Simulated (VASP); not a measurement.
Input of a VASP 6.6.1 run:

The input INCAR:

```
SYSTEM = SiC
PREC = Accurate
ENCUT = 600
EDIFF = 1E-6
ISMEAR = 0
SIGMA = 0.1
LREAL = .FALSE.
LASPH = .TRUE.
NELM = 120
ALGO = Normal
ISIF = 2
LWAVE = .FALSE.
LCHARG = .TRUE.
GGA = PE
LELF = .TRUE.
LVHAR = .TRUE.
NBANDS = 16
GGA_COMPAT = .FALSE.
```

Contents of KPOINTS:

```
Automatic mesh
0
G
  9 9 4
  0 0 0
```

POSCAR

```
SiC
1.0
    3.0914346194      0.0000000000      0.0000000000
   -1.5457173097      2.6772609146      0.0000000000
    0.0000000000      0.0000000000      5.0751133635
Si C
2 2
Direct
    0.3333333333      0.6666666667      0.0046070996
    0.6666666667      0.3333333333      0.5046070996
    0.3333333333      0.6666666667      0.3803929004
    0.6666666667      0.3333333333      0.8803929004
```

Potentials or basis: VASP PAW PBE potentials, release 64 (Si, C).

Launch:

```sh
$ cat potpaw_PBE.64/Si/POTCAR potpaw_PBE.64/C/POTCAR > POTCAR
$ mpirun -np 1 vasp_std > vasp.out
```

Q: Predict the largest force.

A: 0.003 eV/Å.

Q: Estimate the pressure.

A: -0.1 GPa.

Q: Predict the band gap on the k mesh.

A: 2.30 eV (least direct gap 3.98 eV).

Forces on the atoms (eV/Å):
```
Si   0.000  0.000 -0.003
Si   0.000  0.000 -0.003
C    0.000  0.000  0.003
C    0.000  0.000  0.003
```

A k mesh can miss the band edges. As with any semilocal functional, this PBE gap is likely too small.

Run time: the PBE single point behind this (4 atoms in its input) took 33 s on one MPI rank of Intel Xeon (Emerald Rapids). The host was shared with other jobs, which can slow a run.
